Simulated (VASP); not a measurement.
# YbSe (rocksalt type): single point with r2SCAN

YbSe (rocksalt type):

```
CELL_PARAMETERS angstrom
0.00000 2.91211 2.91211
2.91211 0.00000 2.91211
2.91211 2.91211 0.00000
ATOMIC_POSITIONS crystal
Yb 0.00000 0.00000 0.00000
Se 0.50000 0.50000 0.50000
```

```
Program                : VASP 6.6.1
Task                   : single point
Functional             : r2SCAN
Potentials or basis    : VASP PAW PBE potentials, release 64 (Yb, Se)
Cutoff                 : 520 eV
k mesh                 : 13 × 13 × 13
Occupations            : fermi-dirac, width 0.05 eV
Spin                   : no spin polarisation
Dipole correction      : no
Further INCAR settings : ALGO = Normal; EDIFF = 1e-06; NBANDS = 22
```

```json
{"Pressure": "-0.6 GPa", "Band gap on the k mesh": "zero (bands 15 and 16 overlap by 0.14 eV)"}
```

Levels at points of the mesh, in eV from the Fermi level:
```
           k point  band 13  band 14  band 15  band 16  band 17  band 18
(0.00, 0.00, 0.00)    -0.04    -0.04    -0.04     1.21     1.58     1.58
```

It took 3.2 min on 1 thread of Intel(R) Xeon(R) 6975P-C (Granite Rapids) (shared host), peak memory 0.27 GiB.

Caveat: the PAW data sets were made with another functional, which shifts forces and pressure a little; spin-orbit coupling is left out, which moves the levels of the heavy elements. With open d or f shells a metallic result of r2SCAN can be an artefact of self-interaction; +U or a hybrid may open a gap.
